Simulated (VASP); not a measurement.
**CrB3P4: relaxation of cell and atoms with PBE**

CrB3P4:

```
Cr B P
1.0
     4.78881    0.00000    0.00000
     0.00000    4.78881    0.00000
     0.00000    0.00000    4.91154
Cr B P
1 3 4
Cartesian
  2.3944 2.3944 2.4558
  2.3944 2.3944 0.0000
  0.0000 2.3944 2.4558
  2.3944 0.0000 2.4558
  1.7260 4.1025 0.0000
  3.0628 0.6863 0.0000
  0.6863 1.7260 0.0000
  4.1025 3.0628 0.0000
```

The cell was generated, and may not be a known phase.

```
Program                : VASP 6.6.1
Task                   : relaxation of cell and atoms
Functional             : PBE
Potentials or basis    : VASP PAW PBE potentials, release 64 (Cr_pv, B, P)
Cutoff                 : 500 eV
k mesh                 : 4 × 4 × 3
Occupations            : gaussian, width 0.2 eV
Spin                   : collinear spin, ferromagnetic start
Starting moments       : [3.0, 0.0, 0.0, 0.0, 0.0, 0.0, 0.0, 0.0] μB
Dipole correction      : no
Further INCAR settings : ALGO = Normal; EDIFF = 1e-07; IBRION = 2; EDIFFG = -0.08; NSW = 36; ISIF = 3
```

```json
{
 "Relaxed volume": "11.85 Å³/atom",
 "Relaxed cell": "a = 5.058 Å, b = 5.058 Å, c = 3.708 Å, α = 90.00°, β = 90.00°, γ = 90.00°",
 "Space group after relaxing (to 0.1 Å)": "P4/m (No. 83)",
 "Energy gained by relaxing": "481.6 meV/atom",
 "Ionic steps": "16",
 "Pressure after relaxing": "0.0 GPa",
 "Largest force after relaxing": "0.016 eV/Å",
 "Net moment": "0.00 μB per cell",
 "Valence electrons inside the program's atomic spheres": "Cr 11.08; B 2.01, 1.62 (each value once); P 2.38"
}
```

Forces in eV/Å, atoms in the order of the input:
```
Cr   0.000  0.000  0.000
B    0.000  0.000  0.000
B    0.000  0.000  0.000
B    0.000  0.000  0.000
P    0.010  0.013  0.000
P   -0.010 -0.013  0.000
P   -0.013  0.010  0.000
P    0.013 -0.010  0.000
```

Step by step:
```
step  energy change (eV)  largest force (eV/Å)  pressure (GPa)  volume (Å³)
   1              0.0000                5.3719            9.09       112.63
   2             -0.8650                0.7009          -16.19       125.46
   3             -1.3624                1.3660           -9.57       118.75
   4             -1.3679                1.1894          -10.96       119.79
   5             -2.5323                0.7267           -8.32       106.83
   6             -3.0056                0.2103           -1.35        96.63
   7             -3.0263                0.4220            1.03        94.37
   8             -3.2934                0.0403            0.67        93.59
   9             -3.6081                0.3431            8.58        90.41
  10             -3.7628                0.2630            2.71        92.17
  11             -3.7687                0.3093            5.92        91.12
  12             -3.8048                0.2859            4.26        91.62
  13             -3.7590                0.3287           -1.92        97.31
  14             -3.8431                0.0366            1.51        93.86
  15             -3.8442                0.0254           -1.43        95.78
  16             -3.8529                0.0162           -0.05        94.84
```

Final structure:
```
Cr B P
1.0
     5.05757    0.00000    0.00000
     0.00000    5.05757    0.00000
     0.00000    0.00000    3.70768
Cr B P
1 3 4
Cartesian
  2.5288 2.5288 1.8538
  2.5288 2.5288 0.0000
  0.0000 2.5288 1.8538
  2.5288 0.0000 1.8538
  1.5397 4.4197 0.0000
  3.5179 0.6379 0.0000
  0.6379 1.5397 0.0000
  4.4197 3.5179 0.0000
```

Levels at points of the mesh, in eV from the Fermi level:
Spin up:
```csv
k point,band 18,band 19,band 20,band 21,band 22,band 23
"(0.00, 0.00, 0.00)",-1.95,0.09,0.21,0.23,0.23,0.73
"(0.50, 0.00, 0.00)",-0.96,-0.93,-0.39,-0.08,0.25,0.50
"(0.50, 0.50, 0.00)",-2.08,-1.94,-1.64,-1.64,-0.37,-0.37
```
Spin down:
| k point | band 18 | band 19 | band 20 | band 21 | band 22 | band 23 |
| --- | --- | --- | --- | --- | --- | --- |
| (0.00, 0.00, 0.00) | -1.95 | 0.09 | 0.21 | 0.23 | 0.23 | 0.73 |
| (0.50, 0.00, 0.00) | -0.96 | -0.93 | -0.39 | -0.08 | 0.25 | 0.50 |
| (0.50, 0.50, 0.00) | -2.08 | -1.94 | -1.64 | -1.64 | -0.37 | -0.37 |

Wall time 34 min on 1 thread of Oxide Virtual Turin-like Processor, on a shared host, peak memory 0.25 GiB.

Caveat: the k points lie up to 0.56 Å⁻¹ apart in the final cell; the volume moved by over 15 % at a fixed basis, so the end points are rough; the moments typed at the start vanished in this run.
